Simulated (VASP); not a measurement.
# WS2 (R3m) in VASP: notebook, part 3 of 3

VASP 6.6.1. Earlier steps stand in the parts before.

**6. Single point, PBEsol+D3(BJ) (15.93 Å³/atom)**

This run uses another cell than the first one, of 15.93 Å³/atom.

Contents of INCAR:

```
PREC = Accurate ; ENCUT = 520
EDIFF = 1E-6 ; ISMEAR = 0
SIGMA = 0.02 ; LREAL = F
LASPH = T ; NELM = 80
ALGO = Normal ; ISIF = 2
LWAVE = F ; LCHARG = F
GGA = PS ; IVDW = 12
NBANDS = 20
```

Contents of KPOINTS:

```
regular mesh
0
Gamma
  12 12 12
```

Contents of POSCAR:

```
WS2
1.0
    1.5522455134      0.8961893650      5.7243515697
   -1.5522455134      0.8961893650      5.7243515697
    0.0000000000     -1.7923787300      5.7243515697
W S
1 2
Direct
    0.0006168779      0.0006168779      0.0006168779
    0.2426439531      0.2426439531      0.2426439531
    0.4254391690      0.4254391690      0.4254391690
```

Potentials or basis: VASP PAW PBE potentials, release 64 (W_sv, S).

On the command line:

```bash
> cat potpaw_PBE.64/W_sv/POTCAR potpaw_PBE.64/S/POTCAR > POTCAR
> mpirun -np 1 vasp_std > vasp.out
```

OUTCAR:

```text
PREC = Accurate
   ENCUT = 520
   EDIFF = 1E-6
   ISMEAR = 0
   LREAL = F
   LASPH = T
   NELM = 80
   ISIF = 2
   GGA = PS
   IVDW = 12
 IVDW          = 12

 ion  position               nearest neighbor table
   1  0.001  0.001  0.001-   2 2.38   2 2.38   2 2.38   3 2.38   3 2.38   3 2.38
   2  0.243  0.243  0.243-   1 2.38   1 2.38   1 2.38
   3  0.425  0.425  0.425-   1 2.38   1 2.38   1 2.38

  LATTYP: Found a trigonal (rhomboedric) cell.
 ALAT       =     5.9984016542
 COS(alpha) =     0.8660694241

  Lattice vectors:

 A1 = (   1.5522455134,   0.8961893650,   5.7243515697)
 A2 = (  -1.5522455134,   0.8961893650,   5.7243515697)
 A3 = (   0.0000000000,  -1.7923787300,   5.7243515697)

Analysis of symmetry for initial positions (statically):
=====================================================================
 Subroutine PRICEL returns:
 Original cell was already a primitive cell.

 Routine SETGRP: Setting up the symmetry group for a
 trigonal (rhombohedral) supercell.

 Subroutine GETGRP returns: Found  6 space group operations
[... 164 lines left out ...]
  free energy    TOTEN  =       -25.16394514 eV

  energy without entropy =      -25.16394514  energy(sigma->0) =      -25.16394514

 E-fermi :   9.2170     XC(G=0): -11.8039

 val. band max:        9.1308387339   @ k =   0.5000   0.5000   0.5000
 cond. band min:       9.7262373698   @ k =  -0.1667   0.1667   0.0000
 fundamental gap:      0.5953986359
 Fermi energy:         9.2169917685

 k-point     1 :       0.0000    0.0000    0.0000
  band No.  band energies     occupation
      1     -65.6732      2.00000
      2     -29.9982      2.00000
      3     -29.7511      2.00000
      4     -29.7511      2.00000
      5      -7.2926      2.00000
      6      -4.7896      2.00000
[... 541 lines left out ...]
     19      16.9388      0.00000
     20      17.3857      0.00000

 [... further k-points ...]

------------------------ aborting loop because EDIFF is reached ----------------------------------------

 Edisp (eV)   -1.29523

 E8    (eV) :    -0.8409

  FORCE on cell =-STRESS in cart. coord.  units (eV):
  Direction    XX          YY          ZZ          XY          YZ          ZX
  --------------------------------------------------------------------------------------
  -------------------------------------------------------------------------------------
  Total       0.74766     0.74766     0.77613     0.00000    -0.00000     0.00000
  in kB      25.07141    25.07141    26.02606     0.00000    -0.00000     0.00000
  external pressure =       25.39 kB  Pullay stress =        0.00 kB

 VOLUME and BASIS-vectors are now :
 -----------------------------------------------------------------------------
  energy-cutoff  :      520.00
  volume of cell :       47.78
      direct lattice vectors                 reciprocal lattice vectors
     1.552245513  0.896189365  5.724351570     0.322113993  0.185972600  0.058230758
    -1.552245513  0.896189365  5.724351570    -0.322113993  0.185972600  0.058230758
     0.000000000 -1.792378730  5.724351570     0.000000000 -0.371945201  0.058230758

 POSITION                                       TOTAL-FORCE (eV/Angst)
 -----------------------------------------------------------------------------------
      0.00000      0.00000      0.01059         0.000000     -0.000000      0.000137
      0.00000      0.00000      4.16694         0.000000     -0.000000     -0.016158
      0.00000      0.00000      7.30609         0.000000      0.000000      0.016020
 -----------------------------------------------------------------------------------
    total drift:                                0.000000     -0.000000      0.000077

  FREE ENERGIE OF THE ION-ELECTRON SYSTEM (eV)
  ---------------------------------------------------
  free  energy   TOTEN  =       -26.4591782310 eV

  energy  without entropy=      -26.4591782310  energy(sigma->0) =      -26.45917823
```

Run time: 12 min. Hardware: 1 thread of Intel Xeon 8259CL, shared host; peak memory 0.44 GiB.

What came out:

| Item | Value |
| --- | --- |
| Free energy | -26.4592 eV |
| Pressure | 2.5 GPa |
| Largest force | 0.016 eV/Å |
| Band gap on the k mesh | 0.60 eV (least direct gap 1.99 eV) |
| Dispersion energy per atom | -0.432 eV |

Forces on the atoms (eV/Å):
```
W    0.000  0.000  0.000
S    0.000  0.000 -0.016
S    0.000  0.000  0.016
```

Caveat: the PAW data sets were made with another functional, which shifts forces and pressure a little; spin-orbit coupling is left out, which moves the levels of the heavy elements. A k mesh can miss the band edges.

**7. Summary**

```tsv
task	cell	cutoff (eV)	gap on the mesh (eV)	pressure (GPa)	largest force (eV/Å)
relaxation of shape and atoms at fixed volume	relaxed from a = 6.446 Å, angles 28.6°, 3 atoms, atomic positions A	600	1.11	-3.6	-
single point	a = 5.704 Å, angles 30.9°, 3 atoms, atomic positions B	520	0.19	15.0	0.02
single point	a = 5.794 Å, angles 30.7°, 3 atoms, atomic positions C	520	0.34	9.9	0.02
single point	a = 5.893 Å, angles 30.3°, 3 atoms, atomic positions D	520	0.47	5.7	0.01
single point	a = 5.998 Å, angles 30.0°, 3 atoms, atomic positions E	520	0.60	2.5	0.02
```

Alike in all rows: level PBEsol+D3(BJ); potentials or basis VASP PAW PBE potentials, release 64 (W_sv, S); no spin polarisation; k mesh 12 × 12 × 12; smearing gaussian 0.02 eV.

Caveats: the PAW data sets were made with another functional, which shifts forces and pressure a little; spin-orbit coupling is left out, which moves the levels of the heavy elements; the cell stands under pressure (at least some runs).

Absolute energies hang on the potentials; compare differences alone.
